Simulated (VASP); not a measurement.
# Mn (Fm-3m) in VASP: further runs

Runs on Mn. Level: HSE06. Tasks: single point.

All numbers are computed with VASP 6.6.1; they aren't measurements. Logs are shortened: lines on timing, memory, paths and dates and some standing lists are left out, and cuts for length are marked.

## (1) The cell of the first run

Symmetry: Fm-3m, No. 225, cubic system. Conventional cell: a = 3.441 Å, b = 3.441 Å, c = 3.441 Å, α = 90.00°, β = 90.00°, γ = 90.00°. Within 3.2 Å of Mn (site symmetry m-3m) lie 12 Mn at 2.43 Å.

This isn't the form of Mn at room conditions, which is a 58-atom cubic cell.

## (2) Single point, HSE06

File POSCAR:

```
Mn
1.0
    0.0000000000      1.7203332519      1.7203332519
    1.7203332519      0.0000000000      1.7203332519
    1.7203332519      1.7203332519      0.0000000000
Mn
1
Direct
    0.0000000000      0.0000000000      0.0000000000
```

File INCAR.step1:

```
PREC     = Accurate       # precision mode
ENCUT    = 510            # plane-wave cutoff, eV
EDIFF    = 1E-5           # SCF threshold, eV
ISMEAR   = -1             # smearing method
SIGMA    = 0.1            # smearing width, eV
LREAL    = F              # projectors in reciprocal space
LASPH    = T              # aspherical terms in the spheres
NELM     = 120            # most SCF steps
ALGO     = Normal         # electronic algorithm
ISIF     = 2              # what is computed and relaxed
LWAVE    = T              # write WAVECAR
GGA      = PE             # functional
NBANDS   = 14             # bands
GGA_COMPAT= F
```

File INCAR.step2:

```
PREC     = Accurate       # precision mode
ENCUT    = 510            # plane-wave cutoff, eV
EDIFF    = 1E-6           # SCF threshold, eV
ISMEAR   = -1             # smearing method
SIGMA    = 0.1            # smearing width, eV
LREAL    = F              # projectors in reciprocal space
LASPH    = T              # aspherical terms in the spheres
NELM     = 120            # most SCF steps
ALGO     = Normal         # electronic algorithm
ISIF     = 2              # what is computed and relaxed
LWAVE    = F              # write WAVECAR
LCHARG   = T              # write CHGCAR
GGA      = PE             # functional
LHFCALC  = T              # exact exchange
HFSCREEN = 0.2079         # screening, 1/A
PRECFOCK = Normal       
LELF     = T              # ELF
LVHAR    = T            
ISTART   = 1            
NBANDS   = 14             # bands
GGA_COMPAT= F
```

File KPOINTS:

```
regular mesh
0
Gamma
  6 6 6
```

Potentials or basis: VASP PAW PBE potentials, release 64 (Mn_sv).

Command:

```console
cat potpaw_PBE.64/Mn_sv/POTCAR > POTCAR
cp INCAR.step1 INCAR
mpirun -np 1 vasp_std > vasp.out
cp INCAR.step2 INCAR
mpirun -np 1 vasp_std > vasp.out
```

OUTCAR:

```text
PREC = Accurate
   ENCUT = 510
   EDIFF = 1E-6
   ISMEAR = -1
   LREAL = F
   LASPH = T
   NELM = 120
   ISIF = 2
   GGA = PE
   LHFCALC = T
   HFSCREEN = 0.2079
   PRECFOCK = Normal
   ISTART = 1

 ion  position               nearest neighbor table
   1  0.000  0.000  0.000-

  LATTYP: Found a face centered cubic cell.
 ALAT       =     3.4406665038

  Lattice vectors:

 A1 = (   0.0000000000,   1.7203332519,   1.7203332519)
 A2 = (   1.7203332519,   0.0000000000,   1.7203332519)
 A3 = (   1.7203332519,   1.7203332519,   0.0000000000)

Analysis of symmetry for initial positions (statically):
=====================================================================
 Subroutine PRICEL returns:
 Original cell was already a primitive cell.

 Routine SETGRP: Setting up the symmetry group for a
 face centered cubic supercell.

 Subroutine GETGRP returns: Found 48 space group operations
 (whereof 48 operations were pure point group operations)
 out of a pool of 48 trial point group operations.

The static configuration has the point symmetry O_h .

Analysis of symmetry for dynamics (positions and initial velocities):
=====================================================================
 Subroutine PRICEL returns:
 Original cell was already a primitive cell.

 Routine SETGRP: Setting up the symmetry group for a
 face centered cubic supercell.

 Subroutine GETGRP returns: Found 48 space group operations
 (whereof 48 operations were pure point group operations)
 out of a pool of 48 trial point group operations.

The dynamic configuration has the point symmetry O_h .

 Subroutine INISYM returns: Found 48 space group operations
 (whereof 48 operations are pure point group operations),
 and found     1 'primitive' translations

----------------------------------------------------------------------------------------

                                     Primitive cell

  volume of cell :      10.1828

  direct lattice vectors                    reciprocal lattice vectors
     0.000000000  1.720333252  1.720333252    -0.290641362  0.290641362  0.290641362
     1.720333252  0.000000000  1.720333252     0.290641362 -0.290641362  0.290641362
     1.720333252  1.720333252  0.000000000     0.290641362  0.290641362 -0.290641362

  length of vectors
     2.432918617  2.432918617  2.432918617     0.503405606  0.503405606  0.503405606

  position of ions in fractional coordinates (direct lattice)
     0.000000000  0.000000000  0.000000000

  ion indices of the primitive-cell ions
   primitive index   ion index
                 1           1

----------------------------------------------------------------------------------------

 KPOINTS: regular mesh

Automatic generation of k-mesh.
 Grid dimensions read from file:
 generate k-points for:    6    6    6

 Generating k-lattice:

  Cartesian coordinates                     Fractional coordinates (reciprocal lattice)
    -0.048440227  0.048440227  0.048440227     0.166666667  0.000000000  0.000000000
     0.048440227 -0.048440227  0.048440227     0.000000000  0.166666667  0.000000000
     0.048440227  0.048440227 -0.048440227     0.000000000  0.000000000  0.166666667

  Length of vectors
     0.083900934  0.083900934  0.083900934

  Shift w.r.t. Gamma in fractional coordinates (k-lattice)
     0.000000000  0.000000000  0.000000000

 Subroutine IBZKPT returns following result:
 ===========================================

 Found     16 irreducible k-points:

 Following reciprocal coordinates:
            Coordinates               Weight
  0.000000  0.000000  0.000000      1.000000
  0.166667  0.000000  0.000000      8.000000
  0.333333  0.000000  0.000000      8.000000
  0.500000  0.000000  0.000000      4.000000
  0.166667  0.166667  0.000000      6.000000
  0.333333  0.166667  0.000000     24.000000
[... 8 lines left out ...]
 -0.333333  0.333333  0.166667     24.000000
 -0.333333  0.500000  0.166667     12.000000
   k-points           NKPTS =     16   k-points in BZ     NKDIM =    216   number of bands    NBANDS=     14
   number of dos      NEDOS =    301   number of ions     NIONS =      1
   total plane-waves  NPLWV =   5832
   dimension x,y,z NGX =    18 NGY =   18 NGZ =   18
   dimension x,y,z NGXF=    36 NGYF=   36 NGZF=   36
   ions per type =               1
   NGX,Y,Z   is equivalent  to a cutoff of  12.30, 12.30, 12.30 a.u.
   NGXF,Y,Z  is equivalent  to a cutoff of  24.60, 24.60, 24.60 a.u.
 SYSTEM =  unknown system
   PREC   = accura    normal or accurate (medium, high low for compatibility)
   ISTART =      1    job   : 0-new  1-cont  2-samecut
   ICHARG =      0    charge: 1-file 2-atom 10-const
   ISPIN  =      1    spin polarized calculation?
   LNONCOLLINEAR =      F non collinear calculations
   LSORBIT =      F    spin-orbit coupling
   LASPH  =      T    aspherical Exc in radial PAW
   ENCUT  =  510.0 eV  37.48 Ry    6.12 a.u.   4.48  4.48  4.48*2*pi/ulx,y,z
   NELM   =    120;   NELMIN=  2; NELMDL=  0     # of ELM steps
   EDIFF  = 0.1E-05   stopping-criterion for ELM
   LREAL  =      F    real-space projection
   EDIFFG = 0.1E-04   stopping-criterion for IOM
   NSW    =      0    number of steps for IOM
   IBRION =     -1    ionic relax: 0-MD 1-quasi-New 2-CG
   NFREE  =      0    steps in history (QN), initial steepest desc. (CG)
   ISIF   =      2    stress and relaxation
   ISYM   =      3    0-nonsym 1-usesym 2-fastsym
   POTIM  = 0.5000    time-step for ionic-motion
   TEBEG  =    0.0;   TEEND  =   0.0 temperature during run
   PSTRESS=    0.0 pullay stress
   NELECT =      15.0000    total number of electrons
   NUPDOWN=      -1.0000    fix difference up-down
   EMIN   =  10.00;   EMAX   =-10.00  energy-range for DOS
   EFERMI =   0.00;   METHOD = LEGACY
   ISMEAR =    -1;   SIGMA  =   0.10  broadening in eV -4-tet -1-fermi 0-gaus
   EFERMI_NEDOS =   21; number of points for ismear=-14 and -15
   IALGO  =     38    algorithm
   IMIX   =      1    mixing-type and parameters
     AMIX     =   0.40;   BMIX     =  1.00
     AMIX_MAG =   1.60;   BMIX_MAG =  1.00
  volume/ion in A,a.u.               =      10.18        68.72
  Fermi-wavevector in a.u.,A,eV,Ry     =   1.862728  3.520045 47.208868  3.469754
  Thomas-Fermi vector in A             =   2.910238
   LORBIT       =      0    0 simple, 1 ext, 2 COOP (PROOUT), +10 PAW based schemes
   GGA     = PE    functional components
   LHFCALC =     T    Hartree Fock is set to
   PRECFOCK=normal    Normal, Fast or Accurate (Low or Medium for compatibility)
   ENCUT4O =  -1.0   cutoff for four orbital integrals eV
   NKREDX  =     1    reduce k-point grid by
   NKREDY  =     1    reduce k-point grid by
   NKREDZ  =     1    reduce k-point grid by
   AEXX    =    0.2500 exact exchange contribution
   HFSCREEN=    0.2079 screening length (either q_TF or 0.3 A-1)
   HFSCREENC=   0.2079 screening length for correlation (either q_TF or 0.3 A-1)
   ENCUTFOCK=  -1.0 apply spherical cutoff to Coloumb kernel
   IVDW    =     0    specifies the selected vdW correction
   LEPSILON=     F    determine dielectric tensor
   LRPA    =     F    only Hartree local field effects (RPA)
 non-spin polarized calculation
  energy-cutoff  :      510.00
  volume of cell :       10.18
 maximum number of plane-waves:       283
 NGX is ok and might be reduce to    18
  NGX = 14; NGY = 14; NGZ = 14

 number of electron      15.0000023 magnetization

 Free energy of the ion-electron system (eV)
  ---------------------------------------------------
  ext. energy  EPLUGINS =         0.00000000
  ---------------------------------------------------
  free energy    TOTEN  =       -11.02166989 eV

  energy without entropy =      -11.00187640  energy(sigma->0) =      -11.01177315

 E-fermi :  15.0844     XC(G=0): -11.7325

 val. band max:       14.9935852169   @ k =   0.5000   0.0000   0.0000
 cond. band min:      15.1708266555   @ k =   0.1667   0.1667   0.0000
 fundamental gap:      0.1772414386
 Fermi energy:        15.0844463976

 k-point     1 :       0.0000    0.0000    0.0000
  band No.  band energies     occupation
      1     -70.2483      2.00000
      2     -36.6972      2.00000
      3     -36.6972      2.00000
      4     -36.6971      2.00000
      5       4.9250      2.00000
      6      12.5388      2.00000
      7      12.5388      2.00000
      8      12.5388      2.00000
      9      16.2384      0.00002
     10      16.2384      0.00002
     11      37.7452      0.00000
     12      44.0873      0.00000
     13      44.0873      0.00000
     14      44.0873      0.00000

 k-point     2 :       0.1667    0.0000    0.0000
  band No.  band energies     occupation
      1     -70.1952      2.00000
      2     -36.9655      2.00000
      3     -36.7307      2.00000
      4     -36.7307      2.00000
      5       6.2202      2.00000
      6      12.0990      2.00000
      7      12.9634      2.00000
      8      12.9635      2.00000
      9      16.0259      0.00016
     10      16.0259      0.00016
     11      36.4672      0.00000
     12      39.3076      0.00000
     13      44.2368      0.00000
     14      44.2369      0.00000

 k-point     3 :       0.3333    0.0000    0.0000
  band No.  band energies     occupation
      1     -70.0878      2.00000
      2     -37.4878      2.00000
      3     -36.7979      2.00000
      4     -36.7979      2.00000
      5       8.4104      2.00000
      6      12.6626      2.00000
      7      13.1270      2.00000
      8      13.1270      2.00000
      9      16.5131      0.00000
     10      16.5131      0.00000
     11      29.5938      0.00000
     12      37.5573      0.00000
     13      44.0359      0.00000
     14      44.0359      0.00000
[... 188 lines left out ...]
 k-point    15 :      -0.3333    0.3333    0.1667
  band No.  band energies     occupation
      1     -69.9815      2.00000
      2     -37.4960      2.00000
      3     -37.2326      2.00000
      4     -36.9786      2.00000
      5      10.7062      2.00000
      6      10.9878      2.00000
      7      11.9156      2.00000
      8      15.3611      0.11836
      9      16.7572      0.00000
     10      23.1957      0.00000
     11      25.5766      0.00000
     12      31.9557      0.00000
     13      33.4343      0.00000
     14      44.5150      0.00000

 k-point    16 :      -0.3333    0.5000    0.1667
  band No.  band energies     occupation
      1     -69.9644      2.00000
      2     -37.5138      2.00000
      3     -37.2121      2.00000
      4     -37.0749      2.00000
      5       9.9466      2.00000
      6      10.2044      2.00000
      7      13.1524      2.00000
      8      16.4556      0.00000
      9      17.0703      0.00000
     10      23.3730      0.00000
     11      28.8112      0.00000
     12      28.9206      0.00000
     13      30.8707      0.00000
     14      43.3852      0.00000

------------------------ aborting loop because EDIFF is reached ----------------------------------------

  FORCE on cell =-STRESS in cart. coord.  units (eV):
  Direction    XX          YY          ZZ          XY          YZ          ZX
  --------------------------------------------------------------------------------------
  -------------------------------------------------------------------------------------
  Total       -0.2037620     -0.2037620     -0.2037620      0.0000000      0.0000000     -0.0000000
  in kB      -32.0601896    -32.0601896    -32.0601896      0.0000000      0.0000000     -0.0000000
  external PRESSURE =     -32.0601896 kB  Pullay stress =       0.0000000 kB

 VOLUME and BASIS-vectors are now :
 -----------------------------------------------------------------------------
  energy-cutoff  :      510.00
  volume of cell :       10.18
      direct lattice vectors                 reciprocal lattice vectors
     0.000000000  1.720333252  1.720333252    -0.290641362  0.290641362  0.290641362
     1.720333252  0.000000000  1.720333252     0.290641362 -0.290641362  0.290641362
     1.720333252  1.720333252  0.000000000     0.290641362  0.290641362 -0.290641362

 POSITION                                       TOTAL-FORCE (eV/Angst)
 -----------------------------------------------------------------------------------
      0.00000      0.00000      0.00000        -0.000000     -0.000000      0.000000
 -----------------------------------------------------------------------------------
    total drift:                               -0.000001     -0.000002     -0.000002

  FREE ENERGIE OF THE ION-ELECTRON SYSTEM (eV)
  ---------------------------------------------------
  free  energy   TOTEN  =       -11.0216698933 eV

  energy  without entropy=      -11.0018763974  energy(sigma->0) =      -11.01177315
```

It took 12 min on 1 thread of Intel Xeon Platinum 8175M at 2.50GHz (Skylake/Cascade Lake), shared host; peak memory 0.21 GiB.

Results:

| Property | Result |
| --- | --- |
| Free energy | -11.0217 eV |
| Pressure | -3.2 GPa |
| Band gap on the k mesh | zero (an odd number of electrons rules out a gap without spin polarisation) |

Levels at points of the mesh, in eV from the Fermi level:
```
           k point  band 6  band 7  band 8  band 9  band 10  band 11
(0.00, 0.00, 0.00)   -2.55   -2.55   -2.55    1.15     1.15    22.66
(0.50, 0.00, 0.00)   -2.17   -2.17   -0.09    2.09     2.09    10.33
(0.50, 0.50, 0.00)   -5.88    1.95    1.95    2.65     3.64    14.10
```

Caveat: the k points lie up to 0.53 Å⁻¹ apart, too coarse for converged energies and pressures of a metal; the PAW data sets were made with another functional, which shifts forces and pressure a little; the run has no spin polarisation.

(Continued in part 2 of 2.)

The gap in the log of VASP goes by the Fermi energy; the results here count the filled bands.